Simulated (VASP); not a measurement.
**Zn12H (a cell with a defect): single point with PBEsol**

Zn12H (a cell with a defect):

```
Zn H
1.0
     5.32000    0.00000    0.00000
    -3.99000    6.91088    0.00000
     0.00000    0.00000    4.93696
Zn H
12 1
Direct
  0.04582 0.02921 0.86700
  0.17762 0.17953 0.34847
  0.99830 0.37325 0.05817
  0.14947 0.53681 0.56083
  0.03683 0.70868 0.96688
  0.09632 0.83930 0.44236
  0.54997 0.98776 0.17175
  0.74121 0.22588 0.61907
  0.54213 0.36484 0.94179
  0.67345 0.51784 0.46342
  0.50797 0.69822 0.99119
  0.69186 0.86002 0.55498
  0.49873 0.99625 0.60821
```

```yaml
Program: VASP 6.6.1
Task: single point
Functional: PBEsol
Potentials_or_basis: VASP PAW PBE potentials, release 64 (Zn, H)
Cutoff: 400 eV
k_mesh: 2 × 2 × 2
Occupations: fermi-dirac, width 0.05 eV
Spin: no spin polarisation
Dipole_correction: no
Further_INCAR_settings: ALGO = Normal; EDIFF = 1e-06; NBANDS = 84
```

```
Pressure               : 3.5 GPa
Largest force          : 1.692 eV/Å
Band gap on the k mesh : zero (an odd number of electrons rules out a gap without spin polarisation)
```

Forces in eV/Å, atoms in the order of the input:
```
Zn   0.617  0.970  1.219
Zn  -0.062  0.497  0.186
Zn   0.609 -0.086  0.598
Zn   1.056  0.534 -0.353
Zn  -0.294 -0.307  0.052
Zn   1.042  0.225  0.154
Zn  -0.287  1.187 -1.067
Zn   0.066 -0.188 -0.471
Zn  -0.993  0.071  0.606
Zn  -0.679 -0.546 -0.571
Zn   0.613 -0.999  0.440
Zn  -1.329 -0.787 -0.689
H   -0.360 -0.571 -0.106
```

Stress tensor (GPa, compression positive):
```
 2.30  1.65  1.41
 1.65 -1.59  1.49
 1.41  1.49  9.65
```

Levels at points of the mesh, in eV from the Fermi level:
```csv
k point,band 70,band 71,band 72,band 73,band 74,band 75
"(0.00, 0.00, 0.00)",-0.88,-0.36,-0.21,0.44,0.56,0.84
"(0.50, 0.00, 0.00)",-1.32,-1.03,-0.78,-0.45,-0.04,0.12
"(0.00, 0.50, 0.00)",-2.18,-2.02,-1.75,0.17,0.79,1.86
"(0.50, 0.50, 0.00)",-1.50,-0.33,0.18,0.61,0.77,1.41
"(0.00, 0.00, 0.50)",-2.12,-1.68,-1.31,-0.30,0.07,1.97
"(0.50, 0.00, 0.50)",-1.02,-0.43,-0.33,1.25,1.59,2.29
"(0.00, 0.50, 0.50)",-1.49,-1.43,-1.11,-0.37,-0.14,0.20
"(0.50, 0.50, 0.50)",-2.68,-2.44,-2.32,2.71,3.52,4.12
```

It took 2.4 min on 1 thread of Intel(R) Xeon(R) Processor (Emerald Rapids), with other jobs on the host, peak memory 0.26 GiB.

Caveat: the k points lie up to 0.64 Å⁻¹ apart, too coarse for converged energies and pressures of a metal; the atoms stand as in a frame of molecular dynamics; the PAW data sets were made with another functional, which shifts forces and pressure a little.
